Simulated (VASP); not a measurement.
# Y (Pm-3m) in VASP: a series of runs, part 2 of 2

VASP 6.6.1. The steps go on from the part before.

## 4. Electric field gradients, PBE (36.57 Å³/atom)

This run uses another cell than the first one, of 36.57 Å³/atom.

File INCAR:

```
SYSTEM = Y
PREC = Accurate
ENCUT = 520
EDIFF = 1E-8
ISMEAR = -1
SIGMA = 0.08
LREAL = .FALSE.
LASPH = .TRUE.
NELM = 100
ALGO = Normal
ISIF = 2
LWAVE = .FALSE.
LCHARG = .FALSE.
GGA = PE
LEFG = .TRUE.
NBANDS = 12
```

File KPOINTS:

```
Automatic mesh
0
G
  11 11 11
  0 0 0
```

File POSCAR:

```
Y
1.0
    3.3193440068      0.0000000000      0.0000000000
    0.0000000000      3.3193440068      0.0000000000
    0.0000000000      0.0000000000      3.3193440068
Y
1
Direct
    0.0000000000      0.0000000000      0.0000000000
```

Potentials or basis: VASP PAW PBE potentials, release 64 (Y_sv).

On the command line:

```
cat potpaw_PBE.64/Y_sv/POTCAR > POTCAR
mpirun -np 1 vasp_std > vasp.out
```

OUTCAR:

```text
SYSTEM = Y
   PREC = Accurate
   ENCUT = 520
   EDIFF = 1E-8
   ISMEAR = -1
   LREAL = .FALSE.
   LASPH = .TRUE.
   NELM = 100
   ISIF = 2
   GGA = PE

 ion  position               nearest neighbor table
   1  0.000  0.000  0.000-

  LATTYP: Found a simple cubic cell.
 ALAT       =     3.3193440068

  Lattice vectors:

 A1 = (   3.3193440068,   0.0000000000,   0.0000000000)
 A2 = (   0.0000000000,   3.3193440068,   0.0000000000)
 A3 = (   0.0000000000,   0.0000000000,   3.3193440068)

Analysis of symmetry for initial positions (statically):
=====================================================================
 Subroutine PRICEL returns:
 Original cell was already a primitive cell.

 Routine SETGRP: Setting up the symmetry group for a
 simple cubic supercell.

 Subroutine GETGRP returns: Found 48 space group operations
 (whereof 48 operations were pure point group operations)
 out of a pool of 48 trial point group operations.

The static configuration has the point symmetry O_h .

Analysis of symmetry for dynamics (positions and initial velocities):
=====================================================================
 Subroutine PRICEL returns:
 Original cell was already a primitive cell.

 Routine SETGRP: Setting up the symmetry group for a
 simple cubic supercell.

 Subroutine GETGRP returns: Found 48 space group operations
 (whereof 48 operations were pure point group operations)
 out of a pool of 48 trial point group operations.

The dynamic configuration has the point symmetry O_h .

 Subroutine INISYM returns: Found 48 space group operations
 (whereof 48 operations are pure point group operations),
 and found     1 'primitive' translations

----------------------------------------------------------------------------------------

                                     Primitive cell

  volume of cell :      36.5727

  direct lattice vectors                    reciprocal lattice vectors
     3.319344007  0.000000000  0.000000000     0.301264346  0.000000000  0.000000000
     0.000000000  3.319344007  0.000000000     0.000000000  0.301264346  0.000000000
     0.000000000  0.000000000  3.319344007     0.000000000  0.000000000  0.301264346

  length of vectors
     3.319344007  3.319344007  3.319344007     0.301264346  0.301264346  0.301264346

  position of ions in fractional coordinates (direct lattice)
     0.000000000  0.000000000  0.000000000

  ion indices of the primitive-cell ions
   primitive index   ion index
                 1           1

----------------------------------------------------------------------------------------

 KPOINTS: Automatic mesh

Automatic generation of k-mesh.
 Grid dimensions read from file:
 generate k-points for:   11   11   11

 Generating k-lattice:

[... 69 lines left out ...]
   POTIM  = 0.5000    time-step for ionic-motion
   TEBEG  =    0.0;   TEEND  =   0.0 temperature during run
   PSTRESS=    0.0 pullay stress
   NELECT =      11.0000    total number of electrons
   NUPDOWN=      -1.0000    fix difference up-down
   EMIN   =  10.00;   EMAX   =-10.00  energy-range for DOS
   EFERMI =   0.00;   METHOD = LEGACY
   ISMEAR =    -1;   SIGMA  =   0.08  broadening in eV -4-tet -1-fermi 0-gaus
   EFERMI_NEDOS =   21; number of points for ismear=-14 and -15
   IALGO  =     38    algorithm
   IMIX   =      4    mixing-type and parameters
     AMIX     =   0.40;   BMIX     =  1.00
     AMIX_MAG =   1.60;   BMIX_MAG =  1.00
  volume/ion in A,a.u.               =      36.57       246.80
  Fermi-wavevector in a.u.,A,eV,Ry     =   1.096866  2.072776 16.369365  1.203114
  Thomas-Fermi vector in A             =   2.233215
   LORBIT       =      0    0 simple, 1 ext, 2 COOP (PROOUT), +10 PAW based schemes
   GGA     = PE    functional components
   LHFCALC =     F    Hartree Fock is set to
   AEXX    =    0.0000 exact exchange contribution
   IVDW    =     0    specifies the selected vdW correction
   LEPSILON=     F    determine dielectric tensor
   LRPA    =     F    only Hartree local field effects (RPA)
 non-spin polarized calculation
  energy-cutoff  :      520.00
  volume of cell :       36.57
 maximum number of plane-waves:      1021
 NGX is ok and might be reduce to    28
   NGX = 13   NGY = 13   NGZ = 13

 number of electron      11.0000000 magnetization

 Free energy of the ion-electron system (eV)
  ---------------------------------------------------
  ext. energy  EPLUGINS =         0.00000000
  ---------------------------------------------------
  free energy    TOTEN  =        -5.65697771 eV

  energy without entropy =       -5.60192986  energy(sigma->0) =       -5.62945378

 E-fermi :   2.4797     XC(G=0):  -8.9692

 val. band max:        2.4785691958   @ k =   0.2727   0.2727   0.0000
 cond. band min:       2.5070443743   @ k =   0.2727   0.0909   0.0909
 fundamental gap:      0.0284751785
 Fermi energy:         2.4796770834

 k-point     1 :       0.0000    0.0000    0.0000
  band No.  band energies     occupation
      1     -40.6226      2.00000
      2     -20.3071      2.00000
      3     -20.3071      2.00000
      4     -20.3071      2.00000
      5      -1.9144      2.00000
      6       1.9340      1.99782
      7       1.9340      1.99782
      8       7.4031      0.00000
      9       7.4031      0.00000
     10       7.4031      0.00000
     11      12.2369      0.00000
     12      12.2369      0.00000
[... 331 lines left out ...]
 k-point    24 :       0.2727    0.0909    0.0909
  band No.  band energies     occupation
      1     -40.5830      2.00000
      2     -20.6466      2.00000
      3     -20.3234      2.00000
      4     -20.3187      2.00000
      5      -0.4266      2.00000
      6       2.5070      0.83060
      7       2.8323      0.02406
      8       5.5878      0.00000
      9       5.6415      0.00000
     10       7.0379      0.00000
     11       9.9236      0.00000
     12      13.4845      0.00000

 [... further k-points ...]

------------------------ aborting loop because EDIFF is reached ----------------------------------------

  FORCE on cell =-STRESS in cart. coord.  units (eV):
  Direction    XX          YY          ZZ          XY          YZ          ZX
  --------------------------------------------------------------------------------------
  -------------------------------------------------------------------------------------
  Total       -0.2807415     -0.2807415     -0.2807415     -0.0000000      0.0000000     -0.0000000
  in kB      -12.2987339    -12.2987339    -12.2987339     -0.0000000      0.0000000     -0.0000000
  external PRESSURE =     -12.2987339 kB  Pullay stress =       0.0000000 kB

 VOLUME and BASIS-vectors are now :
 -----------------------------------------------------------------------------
  energy-cutoff  :      520.00
  volume of cell :       36.57
      direct lattice vectors                 reciprocal lattice vectors
     3.319344007  0.000000000  0.000000000     0.301264346  0.000000000  0.000000000
     0.000000000  3.319344007  0.000000000     0.000000000  0.301264346  0.000000000
     0.000000000  0.000000000  3.319344007     0.000000000  0.000000000  0.301264346

 POSITION                                       TOTAL-FORCE (eV/Angst)
 -----------------------------------------------------------------------------------
      0.00000      0.00000      0.00000         0.000000      0.000000      0.000000
 -----------------------------------------------------------------------------------
    total drift:                               -0.000000     -0.000000     -0.000000

  FREE ENERGIE OF THE ION-ELECTRON SYSTEM (eV)
  ---------------------------------------------------
  free  energy   TOTEN  =        -5.6569777061 eV

  energy  without entropy=       -5.6019298597  energy(sigma->0) =       -5.62945378

 Electric field gradients (V/A^2)
---------------------------------------------------------------------
 ion       V_xx      V_yy      V_zz      V_xy      V_xz      V_yz
---------------------------------------------------------------------
   1       0.000    -0.000     0.000    -0.000     0.000    -0.000
---------------------------------------------------------------------

 Electric field gradients after diagonalization (V/A^2)
 (convention: |V_zz| > |V_xx| > |V_yy|)
----------------------------------------------------------------------
 ion       V_xx      V_yy      V_zz     asymmetry (V_yy - V_xx)/ V_zz
----------------------------------------------------------------------
   1      -0.000     0.000     0.000       0.707
----------------------------------------------------------------------

           NMR quadrupolar parameters

 Cq : quadrupolar parameter    Cq=e*Q*V_zz/h
 eta: asymmetry parameters     (V_yy - V_xx)/ V_zz
 Q  : nuclear electric quadrupole moment in mb (millibarn)
----------------------------------------------------------------------
 ion       Cq(MHz)       eta       Q (mb)
----------------------------------------------------------------------
   1       0.000       0.707       1.000
----------------------------------------------------------------------
```

stdout:

```text
POSCAR found type information on POSCAR Y
 POSCAR found :  1 types and       1 ions
 scaLAPACK will be used
 LDA part: xc-table for (Slater+PW92), standard interpolation
 POSCAR, INCAR and KPOINTS ok, starting setup
 FFT: planning ... GRIDC
 FFT: planning ... GRID_SOFT
 FFT: planning ... GRID
 WAVECAR not read
 entering main loop
ion   1
```

Run time: 50 s. Hardware: 1 thread of Intel Xeon 8259CL, shared host; peak memory 0.18 GiB.

Results:

```
Free energy                             : -5.6570 eV
Pressure                                : -1.2 GPa
Band gap on the k mesh                  : zero (an odd number of electrons rules out a gap without spin polarisation)
Largest electric field gradient by atom : under 0.05 V/Å² on every atom
```

The gap in the log of VASP goes by the Fermi energy; the results here count the filled bands.